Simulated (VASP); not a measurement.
Wanted: the native input for a VASP 6.6.1 run.

* Task: relaxation of cell and atoms
* Functional: PBEsol
* Potentials or basis: VASP PAW PBE potentials, release 64 (K_sv, Br)
* Cutoff: 600 eV
* k mesh: 6 × 6 × 6
* Occupations: gaussian, width 0.01 eV
* Spin: no spin polarisation
* Target pressure: 1 GPa
* Dipole correction: no
* Further INCAR settings: ALGO = Normal; EDIFF = 1e-07; IBRION = 2; EDIFFG = -0.002; NSW = 100; ISIF = 3

The structure of KBr lies in POSCAR:

```
KBr
1.0
    0.0000000000      3.2745238013      3.2745238013
    3.2745238013      0.0000000000      3.2745238013
    3.2745238013      3.2745238013      0.0000000000
K Br
1 1
Direct
    0.0000000000      0.0000000000      0.0000000000
    0.5000000000      0.5000000000      0.5000000000
```

The input as run:

INCAR

```
SYSTEM = KBr
PREC     = Accurate       ! precision mode
ENCUT    = 600            ! plane-wave cutoff, eV
EDIFF    = 1E-7           ! SCF threshold, eV
ISMEAR   = 0              ! smearing method
SIGMA    = 0.01           ! smearing width, eV
LREAL    = .FALSE.        ! projectors in reciprocal space
LASPH    = .TRUE.         ! aspherical terms in the spheres
NELM     = 60             ! most SCF steps
ALGO     = Normal         ! electronic algorithm
ISIF     = 3              ! what is computed and relaxed
LWAVE    = .FALSE.        ! write WAVECAR
LCHARG   = .FALSE.        ! write CHGCAR
GGA      = PS             ! functional
IBRION   = 2              ! ionic algorithm
NSW      = 100            ! ionic steps
EDIFFG   = -0.002         ! ionic threshold
PSTRESS  = 10.0
```

KPOINTS

```
regular mesh
0
G
  6 6 6
  0 0 0
```

Potentials or basis: VASP PAW PBE potentials, release 64 (K_sv, Br).

The run is started by

```console
$ cat potpaw_PBE.64/K_sv/POTCAR potpaw_PBE.64/Br/POTCAR > POTCAR
$ mpirun -np 1 vasp_std > vasp.out
```

Results of the run:

| Property | Result |
| --- | --- |
| Relaxed volume | 33.33 Å³/atom |
| Relaxed cell | a = 4.551 Å, b = 4.551 Å, c = 4.551 Å, α = 60.00°, β = 60.00°, γ = 60.00° |
| Space group after relaxing (to 0.1 Å) | Fm-3m (No. 225) |
| Energy change on relaxing (the run minimises the enthalpy) | +5.7 meV/atom |
| Ionic steps | 4 |
| Pressure after relaxing | 1.0 GPa |
| Band gap on the k mesh | 4.47 eV |

Caveat: the cell is relaxed towards a set pressure, so the run minimises the enthalpy, not the energy; the PAW data sets were made with another functional, which shifts forces and pressure a little.

It took 79 s on 1 thread of Intel(R) Xeon(R) Platinum 8488C (Sapphire Rapids) (shared host), peak memory 0.24 GiB.
